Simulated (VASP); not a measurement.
## SnO2: single point with LDA

Crystal: SnO2.

```
CELL_PARAMETERS angstrom
5.17526 0.00000 0.00000
0.00000 5.17526 0.00000
0.00000 0.00000 5.17526
ATOMIC_POSITIONS crystal
Sn 0.00000 0.00000 0.00000
Sn 0.50000 0.00000 0.50000
Sn 0.50000 0.50000 0.00000
Sn 0.00000 0.50000 0.50000
O 0.66110 0.83890 0.16110
O 0.83890 0.16110 0.66110
O 0.16110 0.66110 0.83890
O 0.33890 0.33890 0.33890
O 0.66110 0.66110 0.66110
O 0.83890 0.33890 0.16110
O 0.16110 0.83890 0.33890
O 0.33890 0.16110 0.83890
```

```yaml
Program: VASP 6.6.1
Task: single point
Functional: LDA
Potentials_or_basis: VASP PAW LDA potentials, release 64 (Sn_d, O)
Cutoff: 520 eV
k_mesh: 6 × 6 × 6
Occupations: gaussian, width 0.01 eV
Spin: no spin polarisation
Dipole_correction: no
Further_INCAR_settings: ALGO = Normal; EDIFF = 1e-06; NBANDS = 64
```

```yaml
Pressure: -11.7 GPa
Largest_force: 0.040 eV/Å
Band_gap_on_the_k_mesh: 0.50 eV (least direct gap 0.56 eV)
```

Forces on the atoms (eV/Å):
```
Sn   0.000  0.000  0.000
Sn   0.000  0.000  0.000
Sn   0.000  0.000  0.000
Sn   0.000  0.000  0.000
O    0.023 -0.023  0.023
O   -0.023  0.023  0.023
O    0.023  0.023 -0.023
O   -0.023 -0.023 -0.023
O    0.023  0.023  0.023
O   -0.023 -0.023  0.023
O    0.023 -0.023 -0.023
O   -0.023  0.023 -0.023
```

Levels at points of the mesh, in eV from the valence-band top:
```
           k point  band 49  band 50  band 51  band 52  band 53  band 54  band 55  band 56
(0.00, 0.00, 0.00)    -0.30    -0.07    -0.07    -0.07     0.50     5.56     5.56     5.56
(0.50, 0.00, 0.00)    -0.46    -0.46    -0.01    -0.01     3.52     3.52     4.67     4.67
(0.50, 0.50, 0.00)    -0.31    -0.31    -0.31    -0.31     4.36     4.36     4.36     4.36
(0.50, 0.50, 0.50)    -0.63    -0.63    -0.63    -0.63     4.84     4.84     4.84     4.84
```

It took 4 min on 1 thread of Intel(R) Xeon(R) Platinum 8559C (Emerald Rapids), on a shared host, peak memory 0.28 GiB.

Caveat: the cell stands under tension; semilocal functionals underestimate gaps, and a narrow one can read as zero; spin-orbit coupling is left out, which moves the levels of the heavy elements. A k mesh can miss the band edges.
